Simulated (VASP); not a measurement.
# Si2NF2 (P-3m1) in VASP: notebook

Runs on Si2NF2. Level: PBE. Tasks: single point.

All numbers are computed with VASP 6.6.1; they aren't measurements. Logs are shortened: lines on timing, memory, paths and dates and some standing lists are left out, and cuts for length are marked.

## 1. The cell of the first run

Symmetry: P-3m1, No. 164, trigonal system. The conventional cell has a = 3.198 Å, b = 3.198 Å, c = 7.807 Å, α = 90.00°, β = 90.00°, γ = 120.00°. Within 2.9 Å of Si (site symmetry 3m) lie 3 N at 2.21 Å and 3 F at 2.37 Å. Within 2.9 Å of N (site symmetry -3m) lie 6 Si at 2.21 Å. Within 3.3 Å of F (site symmetry 3m) lie 3 Si at 2.37 Å and 9 F at 3.05 to 3.20 Å and 3 N at 3.26 Å.

The cell was generated, and may not be a known phase.

## 2. Single point, PBE, collinear spin, ferromagnetic start

File INCAR:

```
PREC = Accurate
ENCUT = 600
EDIFF = 1E-6
ISMEAR = 0
SIGMA = 0.1
LREAL = F
LASPH = T
NELM = 200
ALGO = Normal
ISIF = 2
LWAVE = F
LCHARG = T
ISPIN = 2
MAGMOM = 0 0 1 1 1
LORBIT = 11
GGA = PE
LELF = T
LVHAR = T
NBANDS = 26
GGA_COMPAT = F
```

File KPOINTS:

```
regular mesh
0
Gamma
  6 6 2
```

File POSCAR:

```
Si2NF2
1.0
    3.1975020200      0.0000000000      0.0000000000
   -1.5987510100      2.7691179800      0.0000000000
    0.0000000000      0.0000000000      7.8073356200
Si N F
2 1 2
Direct
    0.3333333300      0.6666666700      0.3453400100
    0.6666666700      0.3333333300      0.6546599900
    0.0000000000      0.0000000000      0.5000000000
    0.3333333300      0.6666666700      0.8444100000
    0.6666666700      0.3333333300      0.1555900000
```

Potentials or basis: VASP PAW PBE potentials, release 64 (Si, N, F).

The run is started by

```console
> cat potpaw_PBE.64/Si/POTCAR potpaw_PBE.64/N/POTCAR potpaw_PBE.64/F/POTCAR > POTCAR
> mpirun -np 1 vasp_std > vasp.out
```

OUTCAR:

```text
PREC = Accurate
   ENCUT = 600
   EDIFF = 1E-6
   ISMEAR = 0
   LREAL = F
   LASPH = T
   NELM = 200
   ISIF = 2
   ISPIN = 2
   LORBIT = 11
   GGA = PE

 ion  position               nearest neighbor table
   1  0.333  0.667  0.345-   3 2.21   3 2.21   3 2.21   5 2.37   5 2.37   5 2.37   2 3.04   2 3.04
                             2 3.04
   2  0.667  0.333  0.655-   3 2.21   3 2.21   3 2.21   4 2.37   4 2.37   4 2.37   1 3.04   1 3.04
                             1 3.04
   3  0.000  0.000  0.500-   1 2.21   2 2.21   2 2.21   1 2.21   2 2.21   1 2.21
   4  0.333  0.667  0.844-   2 2.37   2 2.37   2 2.37
   5  0.667  0.333  0.156-   1 2.37   1 2.37   1 2.37

  LATTYP: Found a hexagonal cell.
 ALAT       =     3.1975020200
 C/A-ratio  =     2.4416984168

  Lattice vectors:

 A1 = (   3.1975020200,   0.0000000000,   0.0000000000)
 A2 = (  -1.5987510100,   2.7691179800,   0.0000000000)
 A3 = (   0.0000000000,   0.0000000000,   7.8073356200)

Analysis of symmetry for initial positions (statically):
=====================================================================
 Subroutine PRICEL returns:
 Original cell was already a primitive cell.

 Routine SETGRP: Setting up the symmetry group for a
 hexagonal supercell.

 Subroutine GETGRP returns: Found 12 space group operations
 (whereof 12 operations were pure point group operations)
 out of a pool of 24 trial point group operations.

The static configuration has the point symmetry D_3d.

Analysis of symmetry for dynamics (positions and initial velocities):
=====================================================================
 Subroutine PRICEL returns:
 Original cell was already a primitive cell.

 Routine SETGRP: Setting up the symmetry group for a
 hexagonal supercell.

 Subroutine GETGRP returns: Found 12 space group operations
 (whereof 12 operations were pure point group operations)
 out of a pool of 24 trial point group operations.

The dynamic configuration has the point symmetry D_3d.

Analysis of structural, dynamic, and magnetic symmetry:
=====================================================================
 Subroutine PRICEL returns:
 Original cell was already a primitive cell.

 Routine SETGRP: Setting up the symmetry group for a
 hexagonal supercell.

 Subroutine GETGRP returns: Found 12 space group operations
 (whereof 12 operations were pure point group operations)
 out of a pool of 24 trial point group operations.

The overall configuration has the point symmetry D_3d.

 Subroutine INISYM returns: Found 12 space group operations
 (whereof 12 operations are pure point group operations),
 and found     1 'primitive' translations

----------------------------------------------------------------------------------------

                                     Primitive cell

  volume of cell :      69.1282

  direct lattice vectors                    reciprocal lattice vectors
     3.197502020  0.000000000  0.000000000     0.312744134  0.180562910  0.000000000
    -1.598751010  2.769117980  0.000000000     0.000000000  0.361125820  0.000000000
     0.000000000  0.000000000  7.807335620     0.000000000  0.000000000  0.128084669

  length of vectors
     3.197502020  3.197502022  7.807335620     0.361125820  0.361125820  0.128084669

  position of ions in fractional coordinates (direct lattice)
     0.333333330  0.666666670  0.345340010
     0.666666670  0.333333330  0.654659990
     0.000000000  0.000000000  0.500000000
     0.333333330  0.666666670  0.844410000
     0.666666670  0.333333330  0.155590000

  ion indices of the primitive-cell ions
   primitive index   ion index
                 1           1
                 2           2
                 3           3
                 4           4
                 5           5

----------------------------------------------------------------------------------------

 KPOINTS: regular mesh

Automatic generation of k-mesh.
 Grid dimensions read from file:
[... 27 lines left out ...]
  0.333333  0.166667  0.000000     12.000000
  0.333333  0.333333  0.000000      2.000000
  0.000000  0.000000  0.500000      1.000000
  0.166667 -0.000000  0.500000      6.000000
  0.333333 -0.000000  0.500000      6.000000
  0.500000 -0.000000  0.500000      3.000000
  0.166667  0.166667  0.500000      6.000000
  0.333333  0.166667  0.500000     12.000000
  0.333333  0.333333  0.500000      2.000000
   k-points           NKPTS =     14   k-points in BZ     NKDIM =     14   number of bands    NBANDS=     26
   number of dos      NEDOS =    301   number of ions     NIONS =      5
   total plane-waves  NPLWV =  50176
   dimension x,y,z NGX =    28 NGY =   28 NGZ =   64
   dimension x,y,z NGXF=    56 NGYF=   56 NGZF=  128
   ions per type =               2   1   2
   NGX,Y,Z   is equivalent  to a cutoff of  14.56, 14.56, 13.63 a.u.
   NGXF,Y,Z  is equivalent  to a cutoff of  29.12, 29.12, 27.26 a.u.
 SYSTEM =  unknown system
   PREC   = accura    normal or accurate (medium, high low for compatibility)
   ISTART =      0    job   : 0-new  1-cont  2-samecut
   ICHARG =      2    charge: 1-file 2-atom 10-const
   ISPIN  =      2    spin polarized calculation?
   LNONCOLLINEAR =      F non collinear calculations
   LSORBIT =      F    spin-orbit coupling
   LASPH  =      T    aspherical Exc in radial PAW
   ENCUT  =  600.0 eV  44.10 Ry    6.64 a.u.   6.39  6.39 15.59*2*pi/ulx,y,z
   NELM   =    200;   NELMIN=  2; NELMDL= -5     # of ELM steps
   EDIFF  = 0.1E-05   stopping-criterion for ELM
   LREAL  =      F    real-space projection
   EDIFFG = 0.1E-04   stopping-criterion for IOM
   NSW    =      0    number of steps for IOM
   IBRION =     -1    ionic relax: 0-MD 1-quasi-New 2-CG
   NFREE  =      0    steps in history (QN), initial steepest desc. (CG)
   ISIF   =      2    stress and relaxation
   ISYM   =      2    0-nonsym 1-usesym 2-fastsym
   POTIM  = 0.5000    time-step for ionic-motion
   TEBEG  =    0.0;   TEEND  =   0.0 temperature during run
   PSTRESS=    0.0 pullay stress
   NELECT =      27.0000    total number of electrons
   NUPDOWN=      -1.0000    fix difference up-down
   EMIN   =  10.00;   EMAX   =-10.00  energy-range for DOS
   EFERMI =   0.00;   METHOD = LEGACY
   ISMEAR =     0;   SIGMA  =   0.10  broadening in eV -4-tet -1-fermi 0-gaus
   EFERMI_NEDOS =   21; number of points for ismear=-14 and -15
   IALGO  =     38    algorithm
   IMIX   =      4    mixing-type and parameters
     AMIX     =   0.40;   BMIX     =  1.00
     AMIX_MAG =   1.60;   BMIX_MAG =  1.00
  volume/ion in A,a.u.               =      13.83        93.30
  Fermi-wavevector in a.u.,A,eV,Ry     =   1.196679  2.261396 19.484099  1.432041
  Thomas-Fermi vector in A             =   2.332613
   LORBIT       =     11    0 simple, 1 ext, 2 COOP (PROOUT), +10 PAW based schemes
   GGA     = PE    functional components
   LHFCALC =     F    Hartree Fock is set to
   AEXX    =    0.0000 exact exchange contribution
   IVDW    =     0    specifies the selected vdW correction
   LEPSILON=     F    determine dielectric tensor
   LRPA    =     F    only Hartree local field effects (RPA)
 spin polarized calculation
 Gauss-broadening in eV      SIGMA  =   0.10
  energy-cutoff  :      600.00
  volume of cell :       69.13
 maximum number of plane-waves:      2348
 NGX is ok and might be reduce to    28

 number of electron      26.9999994 magnetization       0.3613193

 Free energy of the ion-electron system (eV)
  ---------------------------------------------------
  ext. energy  EPLUGINS =         0.00000000
  ---------------------------------------------------
  free energy    TOTEN  =       -25.08359394 eV

  energy without entropy =      -25.06466714  energy(sigma->0) =      -25.07413054

 E-fermi :   3.9990     XC(G=0):  -9.6355

 val. band max:        3.9921754958   @ k =   0.3333  -0.0000   0.5000
 cond. band min:       4.0048814653   @ k =   0.3333  -0.0000   0.0000
 fundamental gap:      0.0127059695
 Fermi energy:         3.9990421425

 spin component 1

 k-point     1 :       0.0000    0.0000    0.0000
  band No.  band energies     occupation
      1     -18.8802      1.00000
      2     -18.7504      1.00000
      3     -13.5517      1.00000
      4      -5.6132      1.00000
      5      -2.4670      1.00000
      6       0.2726      1.00000
[... 381 lines left out ...]
     24      15.5566      0.00000
     25      18.3941      0.00000
 Fermi energy:         3.9990421425

 spin component 2

 k-point     1 :       0.0000    0.0000    0.0000
  band No.  band energies     occupation
      1     -18.7966      1.00000
      2     -18.6658      1.00000
      3     -13.4574      1.00000
      4      -5.4962      1.00000
      5      -2.3434      1.00000
      6       0.3579      1.00000
[... 381 lines left out ...]
     24      15.5984      0.00000
     25      18.4911      0.00000
 [bands above 25 left out]

------------------------ aborting loop because EDIFF is reached ----------------------------------------

  FORCE on cell =-STRESS in cart. coord.  units (eV):
  Direction    XX          YY          ZZ          XY          YZ          ZX
  --------------------------------------------------------------------------------------
  -------------------------------------------------------------------------------------
  Total       -3.2408381     -3.2408381     -4.6890314     -0.0000000     -0.0000000      0.0000000
  in kB      -75.1125982    -75.1125983   -108.6772361     -0.0000000     -0.0000000      0.0000000
  external PRESSURE =     -86.3008108 kB  Pullay stress =       0.0000000 kB

 VOLUME and BASIS-vectors are now :
 -----------------------------------------------------------------------------
  energy-cutoff  :      600.00
  volume of cell :       69.13
      direct lattice vectors                 reciprocal lattice vectors
     3.197502020  0.000000000  0.000000000     0.312744134  0.180562910  0.000000000
    -1.598751010  2.769117980  0.000000000     0.000000000  0.361125820  0.000000000
     0.000000000  0.000000000  7.807335620     0.000000000  0.000000000  0.128084669

 POSITION                                       TOTAL-FORCE (eV/Angst)
 -----------------------------------------------------------------------------------
     -0.00000      1.84608      2.69619         0.000000      0.000000     -2.161398
      1.59875      0.92304      5.11115         0.000000     -0.000000      2.161398
      0.00000      0.00000      3.90367         0.000000      0.000000      0.000000
     -0.00000      1.84608      6.59259         0.000000     -0.000000     -1.908481
      1.59875      0.92304      1.21474        -0.000000      0.000000      1.908481
 -----------------------------------------------------------------------------------
    total drift:                               -0.000000      0.000000      0.000000

  FREE ENERGIE OF THE ION-ELECTRON SYSTEM (eV)
  ---------------------------------------------------
  free  energy   TOTEN  =       -25.0835939370 eV

  energy  without entropy=      -25.0646671440  energy(sigma->0) =      -25.07413054

 total charge

# of ion       s       p       d       tot
------------------------------------------
    1        0.961   0.447   0.000   1.408
    2        0.961   0.447   0.000   1.408
    3        1.291   2.288   0.000   3.579
    4        1.748   4.225   0.000   5.974
    5        1.748   4.225   0.000   5.974
--------------------------------------------------
tot          6.710  11.632   0.000  18.341

 magnetization (x)

# of ion       s       p       d       tot
------------------------------------------
    1        0.044   0.014   0.000   0.058
    2        0.044   0.014   0.000   0.058
    3        0.005   0.063   0.000   0.068
    4        0.002   0.042   0.000   0.043
    5        0.002   0.042   0.000   0.043
--------------------------------------------------
tot          0.096   0.174   0.000   0.271
```

Wall time 51 s (1 thread of Intel Xeon (Emerald Rapids), shared host); peak memory 0.26 GiB.

Results:

```
Free energy                                           : -25.0836 eV
Pressure                                              : -8.6 GPa
Largest force                                         : 2.161 eV/Å
Net moment                                            : 0.36 μB per cell
Site moments                                          : Si +0.06; N +0.07; F +0.04 μB
Valence electrons inside the program's atomic spheres : Si 1.41; N 3.58; F 5.97
```

Forces on the atoms (eV/Å):
```
Si   0.000  0.000 -2.161
Si   0.000  0.000  2.161
N    0.000  0.000  0.000
F    0.000  0.000 -1.908
F    0.000  0.000  1.908
```

Stress tensor (GPa, compression positive):
```
 -7.51   0.00   0.00
  0.00  -7.51   0.00
  0.00   0.00 -10.87
```

Caveat: the k points lie up to 0.40 Å⁻¹ apart; a moment this small can come from the mesh or the smearing; forces of over 1 eV/Å act on the atoms, so gaps and moduli don't describe the material at rest.

## 3. Single point, PBE, collinear spin, ferromagnetic start

This run uses another cell than the first one, of 13.87 Å³/atom.

File INCAR:

```
SYSTEM = Si2NF2
PREC = Accurate ; ENCUT = 600
EDIFF = 1E-6 ; ISMEAR = 0
SIGMA = 0.1 ; LREAL = .False.
LASPH = .True. ; NELM = 200
ALGO = Normal ; ISIF = 2
LWAVE = .False. ; LCHARG = .True.
ISPIN = 2 ; MAGMOM = 0 0 1 1 1
LORBIT = 11 ; GGA = PE
LELF = .True. ; LVHAR = .True.
NBANDS = 26 ; GGA_COMPAT = .False.
```

File KPOINTS:

```
regular mesh
0
Gamma
  6 6 2
  0 0 0
```

File POSCAR:

```
Si2NF2
1.0
    3.2024427395      0.0000000000      0.0000000000
   -1.6012213698      2.7733967666      0.0000000000
    0.0000000000      0.0000000000      7.8094435114
Si N F
2 1 2
Direct
    0.3333333333      0.6666666667      0.3457524601
    0.6666666667      0.3333333333      0.6542475399
    0.0000000000      0.0000000000      0.5000000000
    0.3333333333      0.6666666667      0.7956427381
    0.6666666667      0.3333333333      0.2043572619
```

Potentials or basis: VASP PAW PBE potentials, release 64 (Si, N, F).

The run is started by

```console
> cat potpaw_PBE.64/Si/POTCAR potpaw_PBE.64/N/POTCAR potpaw_PBE.64/F/POTCAR > POTCAR
> mpirun -np 1 vasp_std > vasp.out
```

It took 48 s on 1 thread of Intel Xeon (Emerald Rapids), shared host; peak memory 0.27 GiB.

The run converged. Its results:

```
Free energy                                           : -25.8327 eV
Pressure                                              : 0.0 GPa
Largest force                                         : 0.021 eV/Å
Net moment                                            : 0.00 μB per cell
Valence electrons inside the program's atomic spheres : Si 1.43; N 3.59; F 6.04
```

Forces in eV/Å, atoms in the order of the input:
```
Si   0.000  0.000 -0.021
Si   0.000  0.000  0.021
N    0.000  0.000  0.000
F    0.000  0.000  0.010
F    0.000  0.000 -0.010
```

Levels at points of the mesh, in eV from the Fermi level:
Spin up:
```
           k point  band 10  band 11  band 12  band 13  band 14  band 15  band 16  band 17  band 18  band 19
(0.00, 0.00, 0.00)    -4.86    -3.46    -3.46    -3.09     0.03     0.36     3.77     3.77     5.64     6.31
(0.50, 0.00, 0.00)    -6.05    -4.60    -4.49    -2.66     0.81     1.29     3.97     4.61     5.17     5.73
(0.00, 0.00, 0.50)    -5.16    -3.46    -3.46    -2.78    -0.23     0.47     3.77     3.77     5.09     6.67
(0.50, 0.00, 0.50)    -6.08    -4.54    -4.49    -2.62     0.82     1.20     3.99     4.61     5.27     5.68
```
Spin down:
```csv
k point,band 10,band 11,band 12,band 13,band 14,band 15,band 16,band 17,band 18,band 19
"(0.00, 0.00, 0.00)",-4.86,-3.46,-3.46,-3.09,0.03,0.36,3.77,3.77,5.64,6.31
"(0.50, 0.00, 0.00)",-6.05,-4.60,-4.49,-2.66,0.81,1.29,3.97,4.61,5.17,5.73
"(0.00, 0.00, 0.50)",-5.16,-3.46,-3.46,-2.78,-0.23,0.47,3.77,3.77,5.09,6.67
"(0.50, 0.00, 0.50)",-6.08,-4.54,-4.49,-2.62,0.82,1.20,3.99,4.61,5.27,5.68
```

Caveat: the k points lie up to 0.40 Å⁻¹ apart; this functional lacks dispersion, which binds layers or chains, so the pressure and a relaxed spacing across them are unreliable.
